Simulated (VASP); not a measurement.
# Gd (Pm-3m) in VASP: notebook, part 2 of 2

VASP 6.6.1. Earlier steps stand in the parts before.

**4. Electric field gradients, PBE, collinear spin, ferromagnetic start (36.73 Å³/atom)**

This run uses another cell than the first one, of 36.73 Å³/atom.

INCAR reads:

```
  ALGO = Normal
  EDIFF = 1E-8
  ENCUT = 520
  GGA = PE
  GGA_COMPAT = False
  ISIF = 2
  ISMEAR = -1
  ISPIN = 2
  LASPH = True
  LCHARG = False
  LEFG = True
  LMAXMIX = 6
  LORBIT = 11
  LREAL = False
  LWAVE = False
  MAGMOM = 7
  NBANDS = 19
  NELM = 200
  PREC = Accurate
  SIGMA = 0.05
```

KPOINTS reads:

```
k-points
0
Gamma
  10 10 10
```

POSCAR reads:

```
Gd
1.0
    3.3241423010      0.0000000000      0.0000000000
    0.0000000000      3.3241423010      0.0000000000
    0.0000000000      0.0000000000      3.3241423010
Gd
1
Direct
    0.0000000000      0.0000000000      0.0000000000
```

Potentials or basis: VASP PAW PBE potentials, release 64 (Gd).

Started as:

```bash
cat potpaw_PBE.64/Gd/POTCAR > POTCAR
mpirun -np 1 vasp_std > vasp.out
```

OUTCAR:

```text
EDIFF = 1E-8
   ENCUT = 520
   GGA = PE
   ISIF = 2
   ISMEAR = -1
   ISPIN = 2
   LASPH = True
   LORBIT = 11
   LREAL = False
   NELM = 200
   PREC = Accurate

 ion  position               nearest neighbor table
   1  0.000  0.000  0.000-

  LATTYP: Found a simple cubic cell.
 ALAT       =     3.3241423010

  Lattice vectors:

 A1 = (   3.3241423010,   0.0000000000,   0.0000000000)
 A2 = (   0.0000000000,   3.3241423010,   0.0000000000)
 A3 = (   0.0000000000,   0.0000000000,   3.3241423010)

Analysis of symmetry for initial positions (statically):
[... 1288 lines left out ...]
---------------------------------------------------------------------
 ion       V_xx      V_yy      V_zz      V_xy      V_xz      V_yz
---------------------------------------------------------------------
   1       0.000    -0.000    -0.000    -0.000    -0.000     0.000
---------------------------------------------------------------------

 Electric field gradients after diagonalization (V/A^2)
 (convention: |V_zz| > |V_xx| > |V_yy|)
----------------------------------------------------------------------
 ion       V_xx      V_yy      V_zz     asymmetry (V_yy - V_xx)/ V_zz
----------------------------------------------------------------------
   1       0.000    -0.000    -0.000       0.894
----------------------------------------------------------------------

           NMR quadrupolar parameters

 Cq : quadrupolar parameter    Cq=e*Q*V_zz/h
 eta: asymmetry parameters     (V_yy - V_xx)/ V_zz
 Q  : nuclear electric quadrupole moment in mb (millibarn)
----------------------------------------------------------------------
 ion       Cq(MHz)       eta       Q (mb)
----------------------------------------------------------------------
   1      -0.000       0.894       1.000
----------------------------------------------------------------------

 total charge

# of ion       s       p       d       f       tot
--------------------------------------------------
    1        2.070   5.546   0.635   6.989  15.240

 magnetization (x)

# of ion       s       p       d       f       tot
--------------------------------------------------
    1        0.022  -0.070   0.370   6.809   7.132
```

OSZICAR:

```text
N       E                     dE             d eps       ncg     rms          rms(c)
DAV:   1     0.100378136356E+03    0.10038E+03   -0.64384E+03  5488   0.476E+03
DAV:   2     0.668576837690E+01   -0.93692E+02   -0.83156E+02  5477   0.323E+02
DAV:   3    -0.727597035813E+01   -0.13962E+02   -0.13555E+02  6582   0.101E+02
DAV:   4    -0.886766875701E+01   -0.15917E+01   -0.15791E+01  8435   0.257E+01
[... 23 lines left out ...]
DAV:  28    -0.110999497171E+02    0.14636E-05   -0.10582E-05  4992   0.719E-02    0.493E-02
DAV:  29    -0.110999496741E+02    0.43042E-07   -0.87725E-07  7494   0.627E-03    0.906E-03
DAV:  30    -0.110999497186E+02   -0.44513E-07   -0.11288E-08  4233   0.124E-03    0.950E-03
DAV:  31    -0.110999495092E+02    0.20937E-06   -0.17973E-07  5104   0.951E-03    0.358E-03
DAV:  32    -0.110999495133E+02   -0.40714E-08   -0.36405E-08  5692   0.301E-03
   1 F= -.11099950E+02 E0= -.11091434E+02  d E =-.170318E-01  mag=     7.8770
```

Wall time 5.6 min (1 thread of Intel Xeon 8259CL, shared host); peak memory 0.23 GiB.

Results:

```
Free energy                                           : -11.0999 eV
Pressure                                              : -1.3 GPa
Net moment                                            : 7.88 μB per cell
Site moments                                          : Gd +7.13 μB
Largest electric field gradient by atom               : zero within the noise of the run
Valence electrons inside the program's atomic spheres : Gd 15.24
```

Levels at points of the mesh, in eV from the Fermi level:
Spin up:
| k point | band 11 | band 12 | band 13 | band 14 | band 15 | band 16 |
| --- | --- | --- | --- | --- | --- | --- |
| (0.00, 0.00, 0.00) | -4.96 | -4.67 | -1.24 | -1.24 | 5.16 | 5.16 |
| (0.50, 0.00, 0.00) | -4.95 | -2.24 | -0.55 | 0.21 | 2.46 | 2.46 |
| (0.50, 0.50, 0.00) | -4.94 | -2.10 | -0.49 | 3.02 | 3.02 | 3.65 |
| (0.50, 0.50, 0.50) | -4.98 | -0.93 | -0.93 | -0.93 | 5.71 | 6.98 |
Spin down:
```tsv
k point	band 3	band 4	band 5	band 6	band 7	band 8
(0.00, 0.00, 0.00)	-20.07	-20.07	-3.75	0.36	0.36	0.36
(0.50, 0.00, 0.00)	-19.98	-19.98	-0.92	0.07	0.22	0.40
(0.50, 0.50, 0.00)	-20.82	-19.91	-1.36	0.23	0.23	0.36
(0.50, 0.50, 0.50)	-20.70	-20.70	0.03	0.03	0.03	0.15
```

Caveat: spin-orbit coupling is left out, which moves the levels of the heavy elements; semilocal functionals describe open f shells poorly, which spoils levels, moments and volumes. The state reached can hang on the start; a lower one may exist.

**5. The runs side by side**

```csv
cell,gap on the mesh (eV),pressure (GPa),moment (μB)
"a = 3.260 Å, 1 atom",none,0.0,7.88
"a = 3.292 Å, 1 atom",none,-0.7,7.88
"a = 3.324 Å, 1 atom",none,-1.3,7.88
```

Alike in all rows: task electric field gradients; level PBE; potentials or basis VASP PAW PBE potentials, release 64 (Gd); spin collinear, ferromagnetic start; k mesh 10 × 10 × 10; cutoff (eV) 520; smearing fermi-dirac 0.05 eV.

Caveats: spin-orbit coupling is left out, which moves the levels of the heavy elements; semilocal functionals describe open f shells poorly, which spoils levels, moments and volumes.

Total energies depend on the potentials used, so only differences within one code and one set of settings carry meaning.
